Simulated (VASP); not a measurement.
Br:

```xyz
4
Lattice="3.3632 -2.3226 0.0000 3.3632 2.3226 0.0000 0.0000 0.0000 8.7023" Properties=species:S:1:pos:R:3 pbc="T T T"
Br    3.3632   -1.6959    0.9564
Br    3.3632   -0.6266    5.3075
Br    3.3632    1.6959    7.7459
Br    3.3632    0.6266    3.3948
```

Base run:

| Property | Result |
| --- | --- |
| Program | VASP 6.6.1 |
| Functional | r2SCAN |
| Potentials or basis | VASP PAW PBE potentials, release 64 (Br) |
| Cutoff | 550 eV |
| k mesh | 4 × 4 × 2 |
| Occupations | gaussian, width 0.01 eV |
| Spin | no spin polarisation |

Its results: band gap on the k mesh 2.16 eV (least direct gap 2.23 eV); pressure 0.7 GPa; largest force 0.577 eV/Å.

The run is repeated on the same cell with these changes: functional from r2SCAN to PBE; cutoff from 550 eV to 500 eV. What comes out?

Band gap on the k mesh 1.88 eV (least direct gap 1.92 eV); pressure 1.9 GPa; largest force 0.876 eV/Å.

Caveats: the PAW data sets were made with another functional, which shifts forces and pressure a little (at least some runs); this functional lacks dispersion, which holds the molecules together, so the pressure and a relaxed volume are unreliable (at least some runs).

A k mesh can miss the band edges.

Wall time of the runs with 4 atoms in the input: PBE single point, 30 s on one MPI rank of Intel Xeon 8481C; r2SCAN single point, 1.9 min on one MPI rank of Intel Xeon (Emerald Rapids). Launch command: `mpirun -np 1 vasp_std > vasp.out`. The times give a sense of scale, and aren't a controlled comparison. The hosts were shared with other jobs, which can slow a run.
